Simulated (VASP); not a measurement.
# Al4GaRu2 (P4/mmm) in VASP: single point with PBE

Aim: the single point of Al4GaRu2 with PBE.

Everything below comes from runs of VASP 6.6.1. Logs are shortened: lines on timing, memory, paths and dates and some standing lists are left out, and cuts for length are marked.

## (1) The cell of the first run

The structure is tetragonal, space group P4/mmm (No. 123). Conventional cell: a = 6.283 Å, b = 6.283 Å, c = 2.835 Å, α = 90.00°, β = 90.00°, γ = 90.00°. Within 3.4 Å of Al (site symmetry m2m) lie 1 Ga at 2.54 Å and 4 Ru at 2.65 Å and 4 Al at 2.69 to 2.84 Å. Ga (site symmetry 4/mmm) has 4 Al at 2.54 Å and 2 Ga at 2.84 Å and 8 Ru at 3.45 Å within 3.5 Å. Ru (site symmetry mmm) has 8 Al at 2.65 Å and 2 Ru at 2.84 Å and 4 Ga at 3.45 Å within 3.5 Å.

The cell was generated, and may not be a known phase.

## (2) Single point, PBE

File INCAR:

```
SYSTEM = Al4GaRu2
PREC = Accurate ; ENCUT = 500
EDIFF = 1E-6 ; ISMEAR = 0
SIGMA = 0.2 ; LREAL = .FALSE.
LASPH = .TRUE. ; NELM = 120
ALGO = Normal ; ISIF = 2
LWAVE = .FALSE. ; LCHARG = .FALSE.
GGA = PE ; NBANDS = 36
GGA_COMPAT = .FALSE.
```

File KPOINTS:

```
regular mesh
0
G
  3 3 5
  0 0 0
```

File POSCAR:

```
Al4GaRu2
1.0
    6.2832618180      0.0000000000      0.0000000000
    0.0000000000      6.2832618180      0.0000000000
    0.0000000000      0.0000000000      2.8351258331
Al Ga Ru
4 1 2
Direct
    0.7140723346      0.7140723346      0.0000000000
    0.2859276654      0.7140723346      0.0000000000
    0.7140723346      0.2859276654      0.0000000000
    0.2859276654      0.2859276654      0.0000000000
    0.0000000000      0.0000000000      0.0000000000
    0.5000000000      0.0000000000      0.5000000000
    0.0000000000      0.5000000000      0.5000000000
```

Potentials or basis: VASP PAW PBE potentials, release 64 (Al, Ga_d, Ru_pv).

Run with:

```
> cat potpaw_PBE.64/Al/POTCAR potpaw_PBE.64/Ga_d/POTCAR potpaw_PBE.64/Ru_pv/POTCAR > POTCAR
> mpirun -np 1 vasp_std > vasp.out
```

OUTCAR:

```text
SYSTEM = Al4GaRu2
   PREC = Accurate
   ENCUT = 500
   EDIFF = 1E-6
   ISMEAR = 0
   LREAL = .FALSE.
   LASPH = .TRUE.
   NELM = 120
   ISIF = 2
   GGA = PE

 ion  position               nearest neighbor table
   1  0.714  0.714  0.000-   5 2.54   6 2.65   7 2.65   6 2.65   7 2.65   3 2.69   2 2.69
   2  0.286  0.714  0.000-   5 2.54   6 2.65   7 2.65   6 2.65   7 2.65   4 2.69   1 2.69
   3  0.714  0.286  0.000-   5 2.54   6 2.65   7 2.65   6 2.65   7 2.65   4 2.69   1 2.69
   4  0.286  0.286  0.000-   5 2.54   6 2.65   7 2.65   6 2.65   7 2.65   3 2.69   2 2.69
   5  0.000  0.000  0.000-   1 2.54   2 2.54   3 2.54   4 2.54
   6  0.500  0.000  0.500-   1 2.65   2 2.65   3 2.65   4 2.65   1 2.65   2 2.65   3 2.65   4 2.65

   7  0.000  0.500  0.500-   1 2.65   2 2.65   3 2.65   4 2.65   1 2.65   2 2.65   3 2.65   4 2.65

  LATTYP: Found a simple tetragonal cell.
 ALAT       =     6.2832618180
 C/A-ratio  =     0.4512187961

  Lattice vectors:

 A1 = (   6.2832618180,   0.0000000000,   0.0000000000)
 A2 = (   0.0000000000,   6.2832618180,   0.0000000000)
 A3 = (   0.0000000000,   0.0000000000,   2.8351258331)

Analysis of symmetry for initial positions (statically):
=====================================================================
 Subroutine PRICEL returns:
 Original cell was already a primitive cell.

 Routine SETGRP: Setting up the symmetry group for a
 simple tetragonal supercell.

 Subroutine GETGRP returns: Found 16 space group operations
 (whereof 16 operations were pure point group operations)
 out of a pool of 16 trial point group operations.

The static configuration has the point symmetry D_4h.

Analysis of symmetry for dynamics (positions and initial velocities):
=====================================================================
 Subroutine PRICEL returns:
 Original cell was already a primitive cell.

 Routine SETGRP: Setting up the symmetry group for a
 simple tetragonal supercell.

 Subroutine GETGRP returns: Found 16 space group operations
 (whereof 16 operations were pure point group operations)
 out of a pool of 16 trial point group operations.

The dynamic configuration has the point symmetry D_4h.

 Subroutine INISYM returns: Found 16 space group operations
 (whereof 16 operations are pure point group operations),
 and found     1 'primitive' translations

----------------------------------------------------------------------------------------

                                     Primitive cell

  volume of cell :     111.9290

  direct lattice vectors                    reciprocal lattice vectors
     6.283261818  0.000000000  0.000000000     0.159153005  0.000000000  0.000000000
     0.000000000  6.283261818  0.000000000     0.000000000  0.159153005  0.000000000
     0.000000000  0.000000000  2.835125833     0.000000000  0.000000000  0.352718030

  length of vectors
     6.283261818  6.283261818  2.835125833     0.159153005  0.159153005  0.352718030

  position of ions in fractional coordinates (direct lattice)
     0.714072335  0.714072335  0.000000000
     0.285927665  0.714072335  0.000000000
     0.714072335  0.285927665  0.000000000
     0.285927665  0.285927665  0.000000000
     0.000000000  0.000000000  0.000000000
     0.500000000  0.000000000  0.500000000
     0.000000000  0.500000000  0.500000000

  ion indices of the primitive-cell ions
   primitive index   ion index
                 1           1
                 2           2
                 3           3
                 4           4
                 5           5
                 6           6
                 7           7

----------------------------------------------------------------------------------------

 KPOINTS: regular mesh

Automatic generation of k-mesh.
 Grid dimensions read from file:
 generate k-points for:    3    3    5

 Generating k-lattice:

  Cartesian coordinates                     Fractional coordinates (reciprocal lattice)
     0.053051002  0.000000000  0.000000000     0.333333333  0.000000000  0.000000000
     0.000000000  0.053051002  0.000000000     0.000000000  0.333333333  0.000000000
     0.000000000  0.000000000  0.070543606     0.000000000  0.000000000  0.200000000

  Length of vectors
     0.053051002  0.053051002  0.070543606

  Shift w.r.t. Gamma in fractional coordinates (k-lattice)
     0.000000000  0.000000000  0.000000000

 Subroutine IBZKPT returns following result:
 ===========================================

 Found      9 irreducible k-points:

 Following reciprocal coordinates:
            Coordinates               Weight
  0.000000  0.000000  0.000000      1.000000
  0.333333  0.000000  0.000000      4.000000
  0.333333  0.333333  0.000000      4.000000
  0.000000  0.000000  0.200000      2.000000
  0.333333  0.000000  0.200000      8.000000
  0.333333  0.333333  0.200000      8.000000
  0.000000  0.000000  0.400000      2.000000
  0.333333  0.000000  0.400000      8.000000
  0.333333  0.333333  0.400000      8.000000
   k-points           NKPTS =      9   k-points in BZ     NKDIM =      9   number of bands    NBANDS=     36
   number of dos      NEDOS =    301   number of ions     NIONS =      7
   total plane-waves  NPLWV =  55296
   dimension x,y,z NGX =    48 NGY =   48 NGZ =   24
   dimension x,y,z NGXF=    96 NGYF=   96 NGZF=   48
   ions per type =               4   1   2
   NGX,Y,Z   is equivalent  to a cutoff of  12.70, 12.70, 14.07 a.u.
   NGXF,Y,Z  is equivalent  to a cutoff of  25.40, 25.40, 28.15 a.u.
 SYSTEM =  Al4GaRu2
   PREC   = accura    normal or accurate (medium, high low for compatibility)
   ISTART =      0    job   : 0-new  1-cont  2-samecut
   ICHARG =      2    charge: 1-file 2-atom 10-const
   ISPIN  =      1    spin polarized calculation?
   LNONCOLLINEAR =      F non collinear calculations
   LSORBIT =      F    spin-orbit coupling
   LASPH  =      T    aspherical Exc in radial PAW
   ENCUT  =  500.0 eV  36.75 Ry    6.06 a.u.  11.46 11.46  5.17*2*pi/ulx,y,z
   NELM   =    120;   NELMIN=  2; NELMDL= -5     # of ELM steps
   EDIFF  = 0.1E-05   stopping-criterion for ELM
   LREAL  =      F    real-space projection
   EDIFFG = 0.1E-04   stopping-criterion for IOM
   NSW    =      0    number of steps for IOM
   IBRION =     -1    ionic relax: 0-MD 1-quasi-New 2-CG
   NFREE  =      0    steps in history (QN), initial steepest desc. (CG)
   ISIF   =      2    stress and relaxation
   ISYM   =      2    0-nonsym 1-usesym 2-fastsym
   POTIM  = 0.5000    time-step for ionic-motion
   TEBEG  =    0.0;   TEEND  =   0.0 temperature during run
   PSTRESS=    0.0 pullay stress
   NELECT =      53.0000    total number of electrons
   NUPDOWN=      -1.0000    fix difference up-down
   EMIN   =  10.00;   EMAX   =-10.00  energy-range for DOS
   EFERMI =   0.00;   METHOD = LEGACY
   ISMEAR =     0;   SIGMA  =   0.20  broadening in eV -4-tet -1-fermi 0-gaus
   EFERMI_NEDOS =   21; number of points for ismear=-14 and -15
   IALGO  =     38    algorithm
   IMIX   =      4    mixing-type and parameters
     AMIX     =   0.40;   BMIX     =  1.00
     AMIX_MAG =   1.60;   BMIX_MAG =  1.00
  volume/ion in A,a.u.               =      15.99       107.90
  Fermi-wavevector in a.u.,A,eV,Ry     =   1.276006  2.411301 22.152873  1.628190
  Thomas-Fermi vector in A             =   2.408686
   LORBIT       =      0    0 simple, 1 ext, 2 COOP (PROOUT), +10 PAW based schemes
   GGA     = PE    functional components
   LHFCALC =     F    Hartree Fock is set to
   AEXX    =    0.0000 exact exchange contribution
   IVDW    =     0    specifies the selected vdW correction
   LEPSILON=     F    determine dielectric tensor
   LRPA    =     F    only Hartree local field effects (RPA)
 non-spin polarized calculation
 Gauss-broadening in eV      SIGMA  =   0.20
  energy-cutoff  :      500.00
  volume of cell :      111.93
 maximum number of plane-waves:      2863
 NGX is ok and might be reduce to    48
   NGX = 23   NGY = 23   NGZ = 11

 number of electron      52.9999980 magnetization

 Free energy of the ion-electron system (eV)
  ---------------------------------------------------
  ext. energy  EPLUGINS =         0.00000000
  ---------------------------------------------------
  free energy    TOTEN  =       -37.48271472 eV

  energy without entropy =      -37.36546281  energy(sigma->0) =      -37.42408877

 E-fermi :   8.3032     XC(G=0): -11.2371

 val. band max:        8.2590650142   @ k =   0.0000   0.0000   0.2000
 cond. band min:       8.3845563926   @ k =   0.0000   0.0000   0.0000
 fundamental gap:      0.1254913784
 Fermi energy:         8.3031723361

 k-point     1 :       0.0000    0.0000    0.0000
  band No.  band energies     occupation
      1     -33.6903      2.00000
      2     -33.6903      2.00000
      3     -33.6864      2.00000
      4     -33.6864      2.00000
      5     -33.5577      2.00000
      6     -33.5576      2.00000
[... 28 lines left out ...]
     35      15.4682      0.00000
     36      15.6259      0.00000

 k-point     2 :       0.3333    0.0000    0.0000
  band No.  band energies     occupation
      1     -33.6899      2.00000
      2     -33.6899      2.00000
      3     -33.6867      2.00000
      4     -33.6867      2.00000
      5     -33.5576      2.00000
      6     -33.5576      2.00000
[... 28 lines left out ...]
     35      15.5876      0.00000
     36      15.7394      0.00000

 k-point     3 :       0.3333    0.3333    0.0000
  band No.  band energies     occupation
      1     -33.6910      2.00000
      2     -33.6887      2.00000
      3     -33.6877      2.00000
      4     -33.6859      2.00000
      5     -33.5576      2.00000
      6     -33.5576      2.00000
[... 28 lines left out ...]
     35      15.3458      0.00000
     36      15.8300      0.00000
[... 157 lines left out ...]
 k-point     8 :       0.3333    0.0000    0.4000
  band No.  band energies     occupation
      1     -33.8629      2.00000
      2     -33.8624      2.00000
      3     -33.6557      2.00000
      4     -33.6557      2.00000
      5     -33.6544      2.00000
      6     -33.6543      2.00000
[... 28 lines left out ...]
     35      12.3357      0.00000
     36      13.0011      0.00000

 k-point     9 :       0.3333    0.3333    0.4000
  band No.  band energies     occupation
      1     -33.8628      2.00000
      2     -33.8625      2.00000
      3     -33.6562      2.00000
      4     -33.6551      2.00000
      5     -33.6550      2.00000
      6     -33.6538      2.00000
[... 28 lines left out ...]
     35      13.1410      0.00000
     36      13.5708      0.00000

------------------------ aborting loop because EDIFF is reached ----------------------------------------

  FORCE on cell =-STRESS in cart. coord.  units (eV):
  Direction    XX          YY          ZZ          XY          YZ          ZX
  --------------------------------------------------------------------------------------
  -------------------------------------------------------------------------------------
  Total        0.3196162      0.3196162     -0.4372130      0.0000000      0.0000000      0.0000000
  in kB        4.5750589      4.5750589     -6.2583671      0.0000000      0.0000000      0.0000000
  external PRESSURE =       0.9639169 kB  Pullay stress =       0.0000000 kB

 VOLUME and BASIS-vectors are now :
 -----------------------------------------------------------------------------
  energy-cutoff  :      500.00
  volume of cell :      111.93
      direct lattice vectors                 reciprocal lattice vectors
     6.283261818  0.000000000  0.000000000     0.159153005  0.000000000  0.000000000
     0.000000000  6.283261818  0.000000000     0.000000000  0.159153005  0.000000000
     0.000000000  0.000000000  2.835125833     0.000000000  0.000000000  0.352718030

 POSITION                                       TOTAL-FORCE (eV/Angst)
 -----------------------------------------------------------------------------------
      4.48670      4.48670      0.00000        -0.026588     -0.026588      0.000000
      1.79656      4.48670      0.00000         0.026588     -0.026588      0.000000
      4.48670      1.79656      0.00000        -0.026588      0.026588     -0.000000
      1.79656      1.79656      0.00000         0.026588      0.026588      0.000000
      0.00000      0.00000      0.00000         0.000000     -0.000000      0.000000
      3.14163      0.00000      1.41756         0.000000     -0.000000      0.000000
      0.00000      3.14163      1.41756         0.000000     -0.000000      0.000000
 -----------------------------------------------------------------------------------
    total drift:                               -0.000000      0.000000     -0.000000

  FREE ENERGIE OF THE ION-ELECTRON SYSTEM (eV)
  ---------------------------------------------------
  free  energy   TOTEN  =       -37.4827147189 eV

  energy  without entropy=      -37.3654628141  energy(sigma->0) =      -37.42408877
```

It used 33 s of CPU time on 1 thread of Intel(R) Xeon(R) Processor (Emerald Rapids), with other jobs on the host.

What came out:

| Item | Value |
| --- | --- |
| Free energy | -37.4827 eV |
| Pressure | 0.1 GPa |
| Largest force | 0.038 eV/Å |
| Band gap on the k mesh | zero (an odd number of electrons rules out a gap without spin polarisation) |

Forces on the atoms (eV/Å):
```
Al  -0.027 -0.027  0.000
Al   0.027 -0.027  0.000
Al  -0.027  0.027  0.000
Al   0.027  0.027  0.000
Ga   0.000  0.000  0.000
Ru   0.000  0.000  0.000
Ru   0.000  0.000  0.000
```

Caveat: the k points lie up to 0.44 Å⁻¹ apart, too coarse for converged energies and pressures of a metal.

The gap in the log of VASP goes by the Fermi energy; the results here count the filled bands.